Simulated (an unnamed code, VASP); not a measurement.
PdSeO in VASP and in the unnamed code

```
CELL_PARAMETERS angstrom
3.17126 0.00000 0.00000
-1.58563 2.74639 0.00000
0.00000 0.00000 29.76649
ATOMIC_POSITIONS crystal
Pd 0.33333 0.66667 0.31009
O 0.66667 0.33333 0.34635
Se 0.66667 0.33333 0.25063
```

Alike in both runs: task single point; functional PBE; k mesh 12 × 12 × 1; occupations fermi-dirac, width 0.02 eV; no spin polarisation.

|  | VASP | unnamed code |
| --- | --- | --- |
| version | VASP 6.6.1 | unnamed code |
| potentials or method | VASP PAW PBE potentials, release 64 (Pd, O, Se) | plane waves, PAW |
| plane-wave cutoff (eV) | 520 | 420 |
| valence electrons in the cell | 22 | 40 |

The unnamed code gave:

* rms of the force components (eV/Å): 0.134

Task: Which values does VASP return?

Result: rms of the force components (eV/Å): 0.139.

Atom by atom the forces differ by 0.005 eV/Å (rms over components). VASP's potentials hold 22 valence electrons a cell and the unnamed code's 40, so a difference there can come from the potentials and not from the codes.

Time and hardware:

- unnamed code: 7.8 s of wall time on 2 threads of an Arm Neoverse V2, started by `dft run input.yaml --threads 2 --pin off --max-ram 2764MiB --backend cpu --events-out ev --progress --plain --runs-dir out`.

Each time is that of a single run on a host shared with other jobs, which can slow it. A time includes anything else that the run computed. The unnamed code was a development build.
